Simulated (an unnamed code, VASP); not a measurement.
Two plane-wave programs on Bi2S

```
Bi S
1.0
     0.00000    3.56817    3.56817
     3.56817    0.00000    3.56817
     3.56817    3.56817    0.00000
Bi S
2 1
Direct
  0.25000 0.25000 0.25000
  0.75000 0.75000 0.75000
  0.00000 0.00000 0.00000
```

Alike in both runs: task single point; functional r2SCAN; k mesh 8 × 8 × 8; no spin polarisation.

```csv
,VASP,unnamed code
version,VASP 6.6.1,unnamed code
potentials or method,"VASP PAW PBE potentials, release 64 (Bi_d, S)",PAW plane waves
plane-wave cutoff (eV),550,500
occupations,"fermi-dirac, width 0.1 eV",fermi-dirac
valence electrons in the cell,36,36
```

```csv
,VASP,unnamed code,unnamed code less VASP
pressure (GPa),-2.1,-2.1,+0.03
```

VASP's potentials were made for PBE, not for r2SCAN.

Neither program's run includes spin-orbit coupling.

How long it took:

- unnamed code: 25 s of wall time on 1 thread of an Arm Neoverse V2, started by `dft run input.yaml --threads 1 --pin off --max-ram 2560MiB --backend cpu --events-out ev --progress --plain --runs-dir out`.

Each run was timed once on a shared host, so it is rough. A time includes anything else that the run computed. The unnamed code was a development build.
